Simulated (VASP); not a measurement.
# B2P (P1) in VASP: relaxation of cell and atoms with PBE

Aim: the relaxation of cell and atoms of B2P with PBE.

All numbers are computed with VASP 6.6.1; they aren't measurements. Logs are shortened: lines on timing, memory, paths and dates and some standing lists are left out, and cuts for length are marked.

**1. The cell of the first run**

The typed cell holds 6 atoms: a = 3.061 Å, b = 4.291 Å, c = 5.304 Å, α = 101.45°, β = 88.81°, γ = 113.41°.

**2. Relaxation of cell and atoms, PBE**

INCAR reads:

```
PREC = Accurate
ENCUT = 600
EDIFF = 1E-6
ISMEAR = 0
SIGMA = 0.2
LREAL = F
LASPH = T
NELM = 100
ALGO = Normal
ISIF = 3
LWAVE = F
LCHARG = F
GGA = PE
IBRION = 2
NSW = 80
EDIFFG = -0.025
```

KPOINTS reads:

```
regular mesh
0
Gamma
  8 8 4
```

POSCAR reads:

```
B2P
1.0
   -1.5024304306     -2.6661663664      0.0612488586
    0.0582162330      1.8354379722     -3.8787084253
    4.5652899411     -2.6996519022     -0.0435695765
B P
4 2
Direct
    0.3221112950      0.7039456743      0.7906752425
    0.8859595221      0.7015744854      0.2919547337
    0.1463537959      0.3067803785      0.7154351708
    0.6239502769      0.2742469191      0.2026256851
    1.0151493562      0.9953270779      0.9964749252
    0.5064757538      0.0181254649      0.5028342426
```

Potentials or basis: VASP PAW PBE potentials, release 64 (B, P).

Launch:

```sh
$ cat potpaw_PBE.64/B/POTCAR potpaw_PBE.64/P/POTCAR > POTCAR
$ mpirun -np 1 vasp_std > vasp.out
```

OUTCAR:

```text
PREC = Accurate
   ENCUT = 600
   EDIFF = 1E-6
   ISMEAR = 0
   LREAL = F
   LASPH = T
   NELM = 100
   ISIF = 3
   GGA = PE
   IBRION = 2
   NSW = 80
   EDIFFG = -0.025

 ion  position               nearest neighbor table
   1  0.322  0.704  0.791-   3 1.54   5 2.00   6 2.16   5 2.17
   2  0.886  0.702  0.292-   4 1.65   6 2.03   5 2.14   6 2.25
   3  0.146  0.307  0.715-   1 1.54   6 2.06   6 2.12   5 2.12
   4  0.624  0.274  0.203-   2 1.65   5 1.97   6 2.06   5 2.15
   5  0.015  0.995  0.996-   4 1.97   1 2.00   3 2.12   2 2.14   4 2.15   1 2.17
   6  0.506  0.018  0.503-   2 2.03   4 2.06   3 2.06   3 2.12   1 2.16   2 2.25

  LATTYP: Found a triclinic cell.
 ALAT       =     4.2914567140
 B/A-ratio  =     0.9705787042
 C/A-ratio  =     1.4397127033
 COS(alpha) =     0.0012969949
 COS(beta)  =     0.3673027724
 COS(gamma) =     0.7383587297

  Lattice vectors:

 A1 = (   0.0582162330,   1.8354379722,  -3.8787084253)
 A2 = (  -1.4442141976,  -0.8307283942,  -3.8174595667)
 A3 = (  -3.0628595105,   5.3658182686,  -0.0176792821)

Analysis of symmetry for initial positions (statically):
=====================================================================
 Subroutine PRICEL returns:
 Original cell was already a primitive cell.

 Routine SETGRP: Setting up the symmetry group for a
 triclinic supercell.

 Subroutine GETGRP returns: Found  1 space group operations
 (whereof  1 operations were pure point group operations)
 out of a pool of  2 trial point group operations.

The static configuration has the point symmetry C_1 .

Analysis of symmetry for dynamics (positions and initial velocities):
=====================================================================
 Subroutine PRICEL returns:
 Original cell was already a primitive cell.

 Routine SETGRP: Setting up the symmetry group for a
 triclinic supercell.

 Subroutine GETGRP returns: Found  1 space group operations
 (whereof  1 operations were pure point group operations)
 out of a pool of  2 trial point group operations.

The dynamic configuration has the point symmetry C_1 .

 Subroutine INISYM returns: Found  1 space group operations
 (whereof  1 operations are pure point group operations),
 and found     1 'primitive' translations

----------------------------------------------------------------------------------------

                                     Primitive cell

  volume of cell :      62.5337

  direct lattice vectors                    reciprocal lattice vectors
    -1.502430431 -2.666166366  0.061248859    -0.168727185 -0.283125701 -0.136509958
     0.058216233  1.835437972 -3.878708425    -0.004501803 -0.003424691 -0.259505943
     4.565289941 -2.699651902 -0.043569576     0.163573668 -0.093132594 -0.041616033

  length of vectors
     3.060962547  4.291456714  5.303950504     0.356740794  0.259567581  0.192774270

  position of ions in fractional coordinates (direct lattice)
     0.322111295  0.703945674  0.790675243
     0.885959522  0.701574485  0.291954734
     0.146353796  0.306780379  0.715435171
     0.623950277  0.274246919  0.202625685
     0.015149356  0.995327078  0.996474925
     0.506475754  0.018125465  0.502834243

  ion indices of the primitive-cell ions
   primitive index   ion index
                 1           1
                 2           2
                 3           3
                 4           4
                 5           5
                 6           6

----------------------------------------------------------------------------------------

 KPOINTS: regular mesh

Automatic generation of k-mesh.
 Grid dimensions read from file:
 generate k-points for:    8    8    4

 Generating k-lattice:

  Cartesian coordinates                     Fractional coordinates (reciprocal lattice)
    -0.021090898 -0.035390713 -0.017063745     0.125000000 -0.000000000  0.000000000
    -0.000562725 -0.000428086 -0.032438243    -0.000000000  0.125000000  0.000000000
     0.040893417 -0.023283149 -0.010404008    -0.000000000  0.000000000  0.250000000

  Length of vectors
     0.044592599  0.032445948  0.048193568

  Shift w.r.t. Gamma in fractional coordinates (k-lattice)
     0.000000000  0.000000000  0.000000000

 Subroutine IBZKPT returns following result:
 ===========================================

 Found    132 irreducible k-points:

 Following reciprocal coordinates:
            Coordinates               Weight
  0.000000  0.000000  0.000000      1.000000
  0.125000  0.000000 -0.000000      2.000000
  0.250000  0.000000 -0.000000      2.000000
  0.375000 -0.000000 -0.000000      2.000000
  0.500000  0.000000 -0.000000      1.000000
  0.000000  0.125000 -0.000000      2.000000
[... 16 lines left out ...]
  0.125000  0.375000 -0.000000      2.000000
  0.250000  0.375000  0.000000      2.000000
 [... further k-points ...]
   k-points           NKPTS =    132   k-points in BZ     NKDIM =    132   number of bands    NBANDS=     15
   number of dos      NEDOS =    301   number of ions     NIONS =      6
   total plane-waves  NPLWV =  36288
   dimension x,y,z NGX =    24 NGY =   36 NGZ =   42
   dimension x,y,z NGXF=    48 NGYF=   72 NGZF=   84
   ions per type =               4   2
   NGX,Y,Z   is equivalent  to a cutoff of  13.03, 13.95, 13.16 a.u.
   NGXF,Y,Z  is equivalent  to a cutoff of  26.07, 27.89, 26.33 a.u.
 SYSTEM =  unknown system
   PREC   = accura    normal or accurate (medium, high low for compatibility)
   ISTART =      0    job   : 0-new  1-cont  2-samecut
   ICHARG =      2    charge: 1-file 2-atom 10-const
   ISPIN  =      1    spin polarized calculation?
   LNONCOLLINEAR =      F non collinear calculations
   LSORBIT =      F    spin-orbit coupling
   LASPH  =      T    aspherical Exc in radial PAW
   ENCUT  =  600.0 eV  44.10 Ry    6.64 a.u.   6.11  8.57 10.59*2*pi/ulx,y,z
   NELM   =    100;   NELMIN=  2; NELMDL= -5     # of ELM steps
   EDIFF  = 0.1E-05   stopping-criterion for ELM
   LREAL  =      F    real-space projection
   EDIFFG = -.3E-01   stopping-criterion for IOM
   NSW    =     80    number of steps for IOM
   IBRION =      2    ionic relax: 0-MD 1-quasi-New 2-CG
   NFREE  =      1    steps in history (QN), initial steepest desc. (CG)
   ISIF   =      3    stress and relaxation
   ISYM   =      2    0-nonsym 1-usesym 2-fastsym
   POTIM  = 0.5000    time-step for ionic-motion
   TEBEG  =    0.0;   TEEND  =   0.0 temperature during run
   PSTRESS=    0.0 pullay stress
   NELECT =      22.0000    total number of electrons
   NUPDOWN=      -1.0000    fix difference up-down
   EMIN   =  10.00;   EMAX   =-10.00  energy-range for DOS
   EFERMI =   0.00;   METHOD = LEGACY
   ISMEAR =     0;   SIGMA  =   0.20  broadening in eV -4-tet -1-fermi 0-gaus
   EFERMI_NEDOS =   21; number of points for ismear=-14 and -15
   IALGO  =     38    algorithm
   IMIX   =      4    mixing-type and parameters
     AMIX     =   0.40;   BMIX     =  1.00
     AMIX_MAG =   1.60;   BMIX_MAG =  1.00
  volume/ion in A,a.u.               =      10.42        70.33
  Fermi-wavevector in a.u.,A,eV,Ry     =   1.155698  2.183953 18.172459  1.335638
  Thomas-Fermi vector in A             =   2.292324
   LORBIT       =      0    0 simple, 1 ext, 2 COOP (PROOUT), +10 PAW based schemes
   GGA     = PE    functional components
   LHFCALC =     F    Hartree Fock is set to
   AEXX    =    0.0000 exact exchange contribution
   IVDW    =     0    specifies the selected vdW correction
   LEPSILON=     F    determine dielectric tensor
   LRPA    =     F    only Hartree local field effects (RPA)
 conjugate gradient relaxation of ions
 non-spin polarized calculation
 Gauss-broadening in eV      SIGMA  =   0.20
  energy-cutoff  :      600.00
  volume of cell :       62.53
 maximum number of plane-waves:      2107
   NGX = 13   NGY = 17   NGZ = 21

--------------------------------------- Ionic step        1  -------------------------------------------

 number of electron      22.0000000 magnetization

 Free energy of the ion-electron system (eV)
  ---------------------------------------------------
  ext. energy  EPLUGINS =         0.00000000
  ---------------------------------------------------
  free energy    TOTEN  =       -33.51880237 eV

  energy without entropy =      -33.47512136  energy(sigma->0) =      -33.49696186

------------------------ aborting loop because EDIFF is reached ----------------------------------------

  FORCE on cell =-STRESS in cart. coord.  units (eV):
  Direction    XX          YY          ZZ          XY          YZ          ZX
  --------------------------------------------------------------------------------------
  -------------------------------------------------------------------------------------
  Total       -0.7402332     -0.8258229      4.4081126      0.1376984      0.7172837      0.0250996
  in kB      -18.9655379    -21.1584339    112.9403880      3.5279739     18.3775486      0.6430765
  external PRESSURE =      24.2721388 kB  Pullay stress =       0.0000000 kB
[... 101 lines left out ...]
  FREE ENERGIE OF THE ION-ELECTRON SYSTEM (eV)
  ---------------------------------------------------
  free  energy   TOTEN  =       -33.6987888178 eV

  energy  without entropy=      -33.6582514118  energy(sigma->0) =      -33.67852011

[... ionic steps 4 to 16 ...]

--------------------------------------- Ionic step       17  -------------------------------------------

 number of electron      22.0000000 magnetization

------------------------ aborting loop because EDIFF is reached ----------------------------------------

  FORCE on cell =-STRESS in cart. coord.  units (eV):
  Direction    XX          YY          ZZ          XY          YZ          ZX
  --------------------------------------------------------------------------------------
  -------------------------------------------------------------------------------------
  Total       -0.0406690     -0.0303839      0.0953836      0.0157926      0.0269070     -0.0609008
  in kB       -1.0480751     -0.7830203      2.4581208      0.4069900      0.6934179     -1.5694672
  external PRESSURE =       0.2090085 kB  Pullay stress =       0.0000000 kB
[... 65 lines left out ...]
  energy  without entropy=      -33.7644031040  energy(sigma->0) =      -33.78482803

--------------------------------------- Ionic step       19  -------------------------------------------

 number of electron      22.0000000 magnetization

 Free energy of the ion-electron system (eV)
  ---------------------------------------------------
  ext. energy  EPLUGINS =         0.00000000
  ---------------------------------------------------
  free energy    TOTEN  =       -33.80539169 eV

  energy without entropy =      -33.76460200  energy(sigma->0) =      -33.78499684

 E-fermi :   6.9999     XC(G=0): -11.1734

 val. band max:        6.9796944976   @ k =   0.2500  -0.2500   0.2500
 cond. band min:       7.0236334121   @ k =   0.1250   0.2500   0.5000
 fundamental gap:      0.0439389144
 Fermi energy:         6.9999480150

 k-point     1 :       0.0000    0.0000    0.0000
  band No.  band energies     occupation
      1      -8.7813      2.00000
      2      -4.6142      2.00000
      3      -3.1221      2.00000
      4       0.3234      2.00000
      5       0.4236      2.00000
      6       1.6167      2.00000
      7       4.1460      2.00000
      8       4.6495      2.00000
      9       4.8862      2.00000
     10       7.1245      0.37861
     11       7.2393      0.09058
     12       7.7721      0.00000
     13       8.7440      0.00000
     14      10.1877      0.00000
     15      10.2179      0.00000
[... 397 lines left out ...]
 k-point    24 :       0.2500    0.3750    0.0000
  band No.  band energies     occupation
      1      -7.2074      2.00000
      2      -3.6367      2.00000
      3      -3.0898      2.00000
      4      -1.6190      2.00000
      5      -0.7460      2.00000
      6       1.8320      2.00000
      7       1.9499      2.00000
      8       3.6440      2.00000
      9       4.1271      2.00000
     10       5.9570      2.00000
     11       7.3827      0.00681
     12       7.8245      0.00000
     13       8.8623      0.00000
     14       9.2685      0.00000
     15      13.0693      0.00000

 [... further k-points ...]

------------------------ aborting loop because EDIFF is reached ----------------------------------------

  FORCE on cell =-STRESS in cart. coord.  units (eV):
  Direction    XX          YY          ZZ          XY          YZ          ZX
  --------------------------------------------------------------------------------------
  -------------------------------------------------------------------------------------
  Total        0.0084471      0.0089977      0.0236771     -0.0006134      0.0126112     -0.0348951
  in kB        0.2177537      0.2319471      0.6103582     -0.0158117      0.3250967     -0.8995426
  external PRESSURE =       0.3533530 kB  Pullay stress =       0.0000000 kB
[... 21 lines left out ...]
  FREE ENERGIE OF THE ION-ELECTRON SYSTEM (eV)
  ---------------------------------------------------
  free  energy   TOTEN  =       -33.8053916887 eV

  energy  without entropy=      -33.7646019962  energy(sigma->0) =      -33.78499684

 reached required accuracy - stopping structural energy minimisation
```

Run time: 16 min. Hardware: 1 thread of Intel Xeon Platinum 8259CL at 2.50GHz (Skylake/Cascade Lake), shared host; peak memory 0.27 GiB.

Results:

| Quantity | Value |
| --- | --- |
| Free energy | -33.8054 eV |
| Relaxed volume | 10.36 Å³/atom |
| Relaxed cell | a = 3.013 Å, b = 4.301 Å, c = 5.238 Å, α = 101.42°, β = 90.01°, γ = 110.46° |
| Space group after relaxing (to 0.1 Å) | R-3m (No. 166) |
| Energy gained by relaxing | 47.8 meV/atom |
| Ionic steps | 19 |
| Pressure after relaxing | 0.0 GPa |
| Largest force after relaxing | 0.020 eV/Å |
| Band gap on the k mesh | zero (bands 11 and 12 overlap by 2.15 eV) |

Forces on the atoms (eV/Å):
```
B    0.004  0.011  0.016
B    0.008 -0.008  0.006
B    0.001 -0.010 -0.013
B   -0.016  0.004  0.008
P    0.001 -0.005 -0.008
P    0.002  0.008 -0.010
```

Step by step:
```
step  energy change (eV)  largest force (eV/Å)  pressure (GPa)  volume (Å³)
   1              0.0000                3.0990            2.43        62.53
   2              0.0845                2.6182           -2.39        63.94
   3             -0.1800                0.6838           -0.77        63.11
   4             -0.1802                0.6542           -0.70        63.09
   5             -0.2277                0.3962           -0.41        62.83
   6             -0.2456                0.6272            0.13        62.52
   7             -0.2632                0.3739           -0.14        62.39
   8             -0.2648                0.2287           -0.11        62.42
   9             -0.2724                0.1884           -0.05        62.34
  10             -0.2754                0.2859            0.07        62.23
  11             -0.2801                0.1383           -0.08        62.19
  12             -0.2804                0.1373           -0.12        62.18
  13             -0.2835                0.1294            0.06        62.11
  14             -0.2847                0.1400            0.28        62.04
  15             -0.2859                0.0853           -0.04        62.16
  16             -0.2861                0.0849           -0.21        62.23
  17             -0.2864                0.0507            0.02        62.17
  18             -0.2865                0.0307           -0.03        62.18
  19             -0.2866                0.0202            0.04        62.15
```

Final structure:
```
B P
1.0
    -1.50700   -2.60916   -0.00050
     0.00510    1.73411   -3.93555
     4.53587   -2.61890   -0.01497
B P
4 2
Direct
  0.35667 0.71158 0.78569
  0.85546 0.71150 0.28467
  0.14364 0.28867 0.71427
  0.64436 0.28906 0.21552
  0.99948 0.99943 0.99990
  0.50039 0.99976 0.49994
```

The gap in the log of VASP goes by the Fermi energy; the results here count the filled bands.